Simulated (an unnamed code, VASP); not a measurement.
One calculation of Si3N4, two programs

```
Si N
1.0
     7.61400    0.00000    0.00000
    -3.80700    6.59392    0.00000
     0.00000    0.00000    2.91230
Si N
6 8
Cartesian
  -1.5742 5.0991 0.7281
  2.4110 1.1862 2.1842
  0.1782 2.6811 0.7281
  5.3812 1.4948 2.1842
  1.3960 5.4077 0.7281
  3.6288 3.9128 2.1842
  0.0000 4.3959 0.7281
  3.8070 2.1980 2.1842
  2.4296 0.2176 0.7281
  1.0264 2.2129 2.1842
  6.2107 1.9953 0.7281
  1.3774 6.3763 2.1842
  2.7806 4.3810 0.7281
  -2.4037 4.5986 2.1842
```

Alike in both runs: task relaxation of the atoms; functional PBE; k mesh 4 × 4 × 9; occupations fermi-dirac, width 0.02 eV; no spin polarisation.

|  | VASP | unnamed code |
| --- | --- | --- |
| version | VASP 6.6.1 | unnamed code |
| potentials or method | VASP PAW PBE potentials, release 64 (Si, N) | plane-wave PAW, scalar-relativistic |
| plane-wave cutoff (eV) | 520 | 420 |
| valence electrons in the cell | 64 | 64 |

```tsv
	VASP	unnamed code	unnamed code less VASP
gap on the k mesh at the Fermi level, each at its own relaxed structure (eV)	4.32	4.33	+0.012
```

The unnamed code's warnings: stress scf threshold loose.

Time and hardware:

|  | VASP | unnamed code |
| --- | --- | --- |
| wall time | not given | 18 s |
| run on | 2 cores (one MPI rank each) | 1 thread |
| processor | Intel Xeon Platinum 8488C (Sapphire Rapids) | AMD EPYC 9R45 (Zen 5) |
| launch command | `mpirun -np 2 vasp_std > vasp.out` | `dft run input.yaml --threads 1 --pin off --max-ram 2560MiB --backend cpu --events-out ev --progress --plain --runs-dir out` |

Each time is that of a single run on a shared host, so it is rough. The unnamed code's time covers its whole relaxation, of 6 steps. The unnamed code was a development build.
